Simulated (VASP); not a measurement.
# MgZn2O3 (P-3m1) in VASP: single point with r2SCAN

Aim: the single point of MgZn2O3 with r2SCAN.

Everything below comes from runs of VASP 6.6.1. Logs are shortened: lines on timing, memory, paths and dates and some standing lists are left out, and cuts for length are marked.

### Step 1. The cell of the first run

The structure is trigonal, space group P-3m1 (No. 164). The conventional cell has a = 3.006 Å, b = 3.006 Å, c = 7.343 Å, α = 90.00°, β = 90.00°, γ = 120.00°. Mg (site symmetry -3m) has 6 O at 2.10 Å within 2.8 Å. Zn (site symmetry 3m) has 6 O at 2.13 to 2.14 Å within 2.8 Å. O (site symmetry 3m) has 3 Mg at 2.10 Å and 3 Zn at 2.14 Å within 2.8 Å. O (site symmetry -3m) has 6 Zn at 2.13 Å within 2.8 Å.

### Step 2. Single point, r2SCAN

POSCAR

```
MgZn2O3
1.0
    3.0057061992      0.0000000000      0.0000000000
   -1.5028530996      2.6030179248      0.0000000000
    0.0000000000      0.0000000000      7.3429055976
Mg Zn O
1 2 3
Direct
    0.0000000000      0.0000000000      0.0000000000
    0.3333333333      0.6666666667      0.6682898340
    0.6666666667      0.3333333333      0.3317101660
    0.3333333333      0.6666666667      0.1613721611
    0.6666666667      0.3333333333      0.8386278389
    0.0000000000      0.0000000000      0.5000000000
```

INCAR.step1

```
SYSTEM = MgZn2O3
PREC = Accurate
ENCUT = 920
ISMEAR = 0
SIGMA = 0.01
LREAL = .False.
LASPH = .True.
NELM = 120
NBANDS = 35
GGA = PE
ALGO = Normal
EDIFF = 1E-5
LWAVE = .True.
LCHARG = .False.
GGA_COMPAT = .False.
```

INCAR.step2

```
SYSTEM = MgZn2O3
PREC = Accurate
ENCUT = 920
EDIFF = 1E-6
ISMEAR = 0
SIGMA = 0.01
LREAL = .False.
LASPH = .True.
NELM = 120
ALGO = Normal
ISIF = 2
LWAVE = .False.
LCHARG = .True.
METAGGA = R2SCAN
LMIXTAU = .True.
LELF = .True.
LVHAR = .True.
NBANDS = 35
ISTART = 1
GGA_COMPAT = .False.
```

KPOINTS

```
Automatic mesh
0
Gamma
  6 6 2
  0 0 0
```

Potentials or basis: VASP PAW PBE potentials, release 64 (Mg_sv, Zn, O).

Launch:

```console
$ cat potpaw_PBE.64/Mg_sv/POTCAR potpaw_PBE.64/Zn/POTCAR potpaw_PBE.64/O/POTCAR > POTCAR
$ cp INCAR.step1 INCAR
$ mpirun -np 1 vasp_std > vasp.out
$ cp INCAR.step2 INCAR
$ mpirun -np 1 vasp_std > vasp.out
```

OUTCAR:

```text
SYSTEM = MgZn2O3
   PREC = Accurate
   ENCUT = 920
   EDIFF = 1E-6
   ISMEAR = 0
   LREAL = .False.
   LASPH = .True.
   NELM = 120
   ISIF = 2
   METAGGA = R2SCAN
   ISTART = 1

 ion  position               nearest neighbor table
   1  0.000  0.000  0.000-   4 2.10   5 2.10   4 2.10   5 2.10   5 2.10   4 2.10
   2  0.333  0.667  0.668-   6 2.13   6 2.13   6 2.13   5 2.14   5 2.14   5 2.14   3 3.02   3 3.02
                             3 3.02
   3  0.667  0.333  0.332-   6 2.13   6 2.13   6 2.13   4 2.14   4 2.14   4 2.14   2 3.02   2 3.02
                             2 3.02
   4  0.333  0.667  0.161-   1 2.10   1 2.10   1 2.10   3 2.14   3 2.14   3 2.14
   5  0.667  0.333  0.839-   1 2.10   1 2.10   1 2.10   2 2.14   2 2.14   2 2.14
   6  0.000  0.000  0.500-   2 2.13   3 2.13   2 2.13   3 2.13   3 2.13   2 2.13

  LATTYP: Found a hexagonal cell.
 ALAT       =     3.0057061992
 C/A-ratio  =     2.4429884729

  Lattice vectors:

 A1 = (   3.0057061992,   0.0000000000,   0.0000000000)
 A2 = (  -1.5028530996,   2.6030179248,   0.0000000000)
 A3 = (   0.0000000000,   0.0000000000,   7.3429055976)

Analysis of symmetry for initial positions (statically):
=====================================================================
 Subroutine PRICEL returns:
 Original cell was already a primitive cell.

 Routine SETGRP: Setting up the symmetry group for a
 hexagonal supercell.

 Subroutine GETGRP returns: Found 12 space group operations
 (whereof 12 operations were pure point group operations)
 out of a pool of 24 trial point group operations.

The static configuration has the point symmetry D_3d.

Analysis of symmetry for dynamics (positions and initial velocities):
=====================================================================
 Subroutine PRICEL returns:
 Original cell was already a primitive cell.

 Routine SETGRP: Setting up the symmetry group for a
 hexagonal supercell.

 Subroutine GETGRP returns: Found 12 space group operations
 (whereof 12 operations were pure point group operations)
 out of a pool of 24 trial point group operations.

The dynamic configuration has the point symmetry D_3d.

 Subroutine INISYM returns: Found 12 space group operations
 (whereof 12 operations are pure point group operations),
 and found     1 'primitive' translations

----------------------------------------------------------------------------------------

                                     Primitive cell

  volume of cell :      57.4502

  direct lattice vectors                    reciprocal lattice vectors
     3.005706199  0.000000000  0.000000000     0.332700515  0.192084732  0.000000000
    -1.502853100  2.603017925  0.000000000     0.000000000  0.384169464  0.000000000
     0.000000000  0.000000000  7.342905598     0.000000000  0.000000000  0.136185872

  length of vectors
     3.005706199  3.005706199  7.342905598     0.384169464  0.384169464  0.136185872

  position of ions in fractional coordinates (direct lattice)
     0.000000000  0.000000000  0.000000000
     0.333333333  0.666666667  0.668289834
     0.666666667  0.333333333  0.331710166
     0.333333333  0.666666667  0.161372161
     0.666666667  0.333333333  0.838627839
     0.000000000  0.000000000  0.500000000

  ion indices of the primitive-cell ions
   primitive index   ion index
                 1           1
                 2           2
                 3           3
                 4           4
                 5           5
                 6           6

----------------------------------------------------------------------------------------

 KPOINTS: Automatic mesh

Automatic generation of k-mesh.
 Grid dimensions read from file:
 generate k-points for:    6    6    2

 Generating k-lattice:

  Cartesian coordinates                     Fractional coordinates (reciprocal lattice)
     0.055450086  0.032014122  0.000000000     0.166666667  0.000000000  0.000000000
     0.000000000  0.064028244  0.000000000     0.000000000  0.166666667  0.000000000
     0.000000000  0.000000000  0.068092936     0.000000000  0.000000000  0.500000000

  Length of vectors
     0.064028244  0.064028244  0.068092936

  Shift w.r.t. Gamma in fractional coordinates (k-lattice)
     0.000000000  0.000000000  0.000000000

 Subroutine IBZKPT returns following result:
 ===========================================

 Found     14 irreducible k-points:

 Following reciprocal coordinates:
            Coordinates               Weight
  0.000000  0.000000  0.000000      1.000000
  0.166667 -0.000000  0.000000      6.000000
  0.333333 -0.000000  0.000000      6.000000
  0.500000 -0.000000  0.000000      3.000000
  0.166667  0.166667  0.000000      6.000000
  0.333333  0.166667  0.000000     12.000000
  0.333333  0.333333  0.000000      2.000000
  0.000000  0.000000  0.500000      1.000000
  0.166667 -0.000000  0.500000      6.000000
  0.333333 -0.000000  0.500000      6.000000
  0.500000 -0.000000  0.500000      3.000000
  0.166667  0.166667  0.500000      6.000000
  0.333333  0.166667  0.500000     12.000000
  0.333333  0.333333  0.500000      2.000000
   k-points           NKPTS =     14   k-points in BZ     NKDIM =     14   number of bands    NBANDS=     35
   number of dos      NEDOS =    301   number of ions     NIONS =      6
   total plane-waves  NPLWV =  72000
   dimension x,y,z NGX =    30 NGY =   30 NGZ =   80
   dimension x,y,z NGXF=    60 NGYF=   60 NGZF=  160
   ions per type =               1   2   3
   NGX,Y,Z   is equivalent  to a cutoff of  16.59, 16.59, 18.11 a.u.
   NGXF,Y,Z  is equivalent  to a cutoff of  33.19, 33.19, 36.22 a.u.
 SYSTEM =  MgZn2O3
   PREC   = accura    normal or accurate (medium, high low for compatibility)
   ISTART =      1    job   : 0-new  1-cont  2-samecut
   ICHARG =      0    charge: 1-file 2-atom 10-const
   ISPIN  =      1    spin polarized calculation?
   LNONCOLLINEAR =      F non collinear calculations
   LSORBIT =      F    spin-orbit coupling
   LASPH  =      T    aspherical Exc in radial PAW
   ENCUT  =  920.0 eV  67.62 Ry    8.22 a.u.   7.43  7.43 18.16*2*pi/ulx,y,z
   NELM   =    120;   NELMIN=  2; NELMDL=  0     # of ELM steps
   EDIFF  = 0.1E-05   stopping-criterion for ELM
   LREAL  =      F    real-space projection
   EDIFFG = 0.1E-04   stopping-criterion for IOM
   NSW    =      0    number of steps for IOM
   IBRION =     -1    ionic relax: 0-MD 1-quasi-New 2-CG
   NFREE  =      0    steps in history (QN), initial steepest desc. (CG)
   ISIF   =      2    stress and relaxation
   ISYM   =      2    0-nonsym 1-usesym 2-fastsym
   POTIM  = 0.5000    time-step for ionic-motion
   TEBEG  =    0.0;   TEEND  =   0.0 temperature during run
   PSTRESS=    0.0 pullay stress
   NELECT =      52.0000    total number of electrons
   NUPDOWN=      -1.0000    fix difference up-down
   EMIN   =  10.00;   EMAX   =-10.00  energy-range for DOS
   EFERMI =   0.00;   METHOD = LEGACY
   ISMEAR =     0;   SIGMA  =   0.01  broadening in eV -4-tet -1-fermi 0-gaus
   EFERMI_NEDOS =   21; number of points for ismear=-14 and -15
   IALGO  =     38    algorithm
   IMIX   =      4    mixing-type and parameters
     AMIX     =   0.40;   BMIX     =  1.00
     AMIX_MAG =   1.60;   BMIX_MAG =  1.00
  volume/ion in A,a.u.               =       9.58        64.62
  Fermi-wavevector in a.u.,A,eV,Ry     =   1.583600  2.992569 34.120526  2.507788
  Thomas-Fermi vector in A             =   2.683346
   LORBIT       =      0    0 simple, 1 ext, 2 COOP (PROOUT), +10 PAW based schemes
   METAGGA = R2SCAN    functional components
   LHFCALC =     F    Hartree Fock is set to
   AEXX    =    0.0000 exact exchange contribution
   IVDW    =     0    specifies the selected vdW correction
   LEPSILON=     F    determine dielectric tensor
   LRPA    =     F    only Hartree local field effects (RPA)
 non-spin polarized calculation
 Gauss-broadening in eV      SIGMA  =   0.01
  energy-cutoff  :      920.00
  volume of cell :       57.45
 maximum number of plane-waves:      3679
 NGX is ok and might be reduce to    30

 number of electron      51.9999989 magnetization

 Free energy of the ion-electron system (eV)
  ---------------------------------------------------
  ext. energy  EPLUGINS =         0.00000000
  ---------------------------------------------------
  free energy    TOTEN  =       -52.08273165 eV

  energy without entropy =      -52.08273165  energy(sigma->0) =      -52.08273165

 E-fermi :   2.8004     XC(G=0): -12.7833

 val. band max:        2.5687881103   @ k =   0.0000   0.0000   0.0000
 cond. band min:       5.1796704743   @ k =   0.0000   0.0000   0.0000
 fundamental gap:      2.6108823640
 Fermi energy:         2.8004036976

 k-point     1 :       0.0000    0.0000    0.0000
  band No.  band energies     occupation
      1     -73.2144      2.00000
      2     -38.3528      2.00000
      3     -38.3087      2.00000
      4     -38.3087      2.00000
      5     -16.6807      2.00000
      6     -15.7904      2.00000
[... 27 lines left out ...]
     34      18.8692      0.00000
     35      18.8692      0.00000

 k-point     2 :       0.1667   -0.0000    0.0000
  band No.  band energies     occupation
      1     -73.2132      2.00000
      2     -38.3497      2.00000
      3     -38.3232      2.00000
      4     -38.3119      2.00000
      5     -16.4239      2.00000
      6     -15.6608      2.00000
[... 27 lines left out ...]
     34      17.5436      0.00000
     35      17.8562      0.00000

 k-point     3 :       0.3333   -0.0000    0.0000
  band No.  band energies     occupation
      1     -73.2108      2.00000
      2     -38.3523      2.00000
      3     -38.3433      2.00000
      4     -38.3183      2.00000
      5     -15.8290      2.00000
      6     -15.3973      2.00000
[... 27 lines left out ...]
     34      15.7265      0.00000
     35      17.7426      0.00000
[... 343 lines left out ...]
 k-point    13 :       0.3333    0.1667    0.5000
  band No.  band energies     occupation
      1     -73.2096      2.00000
      2     -38.3589      2.00000
      3     -38.3404      2.00000
      4     -38.3291      2.00000
      5     -15.4599      2.00000
      6     -15.3051      2.00000
[... 27 lines left out ...]
     34      15.4227      0.00000
     35      15.8067      0.00000

 k-point    14 :       0.3333    0.3333    0.5000
  band No.  band energies     occupation
      1     -73.2090      2.00000
      2     -38.3484      2.00000
      3     -38.3484      2.00000
      4     -38.3389      2.00000
      5     -15.3274      2.00000
      6     -15.1180      2.00000
[... 27 lines left out ...]
     34      15.0500      0.00000
     35      15.6131      0.00000

------------------------ aborting loop because EDIFF is reached ----------------------------------------

  FORCE on cell =-STRESS in cart. coord.  units (eV):
  Direction    XX          YY          ZZ          XY          YZ          ZX
  --------------------------------------------------------------------------------------
  -------------------------------------------------------------------------------------
  Total        0.4458406      0.4458406      0.3955775      0.0000000      0.0000000      0.0000000
  in kB       12.4336469     12.4336469     11.0319056      0.0000000      0.0000000      0.0000000
  external PRESSURE =      11.9663998 kB  Pullay stress =       0.0000000 kB

 VOLUME and BASIS-vectors are now :
 -----------------------------------------------------------------------------
  energy-cutoff  :      920.00
  volume of cell :       57.45
      direct lattice vectors                 reciprocal lattice vectors
     3.005706199  0.000000000  0.000000000     0.332700515  0.192084732  0.000000000
    -1.502853100  2.603017925  0.000000000     0.000000000  0.384169464  0.000000000
     0.000000000  0.000000000  7.342905598     0.000000000  0.000000000  0.136185872

 POSITION                                       TOTAL-FORCE (eV/Angst)
 -----------------------------------------------------------------------------------
      0.00000      0.00000      0.00000         0.000000      0.000000      0.000000
     -0.00000      1.73535      4.90719         0.000000      0.000000      0.004418
      1.50285      0.86767      2.43572         0.000000     -0.000000     -0.004418
     -0.00000      1.73535      1.18494        -0.000000     -0.000000     -0.040797
      1.50285      0.86767      6.15797         0.000000      0.000000      0.040797
      0.00000      0.00000      3.67145         0.000000      0.000000      0.000000
 -----------------------------------------------------------------------------------
    total drift:                               -0.000000      0.000000      0.000000

  FREE ENERGIE OF THE ION-ELECTRON SYSTEM (eV)
  ---------------------------------------------------
  free  energy   TOTEN  =       -52.0827316468 eV

  energy  without entropy=      -52.0827316468  energy(sigma->0) =      -52.08273165
```

It took 2.7 min on 1 thread of Intel Xeon 6975P-C (Granite Rapids), shared host; peak memory 0.31 GiB.

Results:

* Free energy: -52.0827 eV
* Pressure: 1.2 GPa
* Largest force: 0.041 eV/Å
* Band gap on the k mesh: 2.61 eV

Forces on the atoms (eV/Å):
```
Mg   0.000  0.000  0.000
Zn   0.000  0.000  0.004
Zn   0.000  0.000 -0.004
O    0.000  0.000 -0.041
O    0.000  0.000  0.041
O    0.000  0.000  0.000
```

Caveat: the k points lie up to 0.43 Å⁻¹ apart; the PAW data sets were made with another functional, which shifts forces and pressure a little.
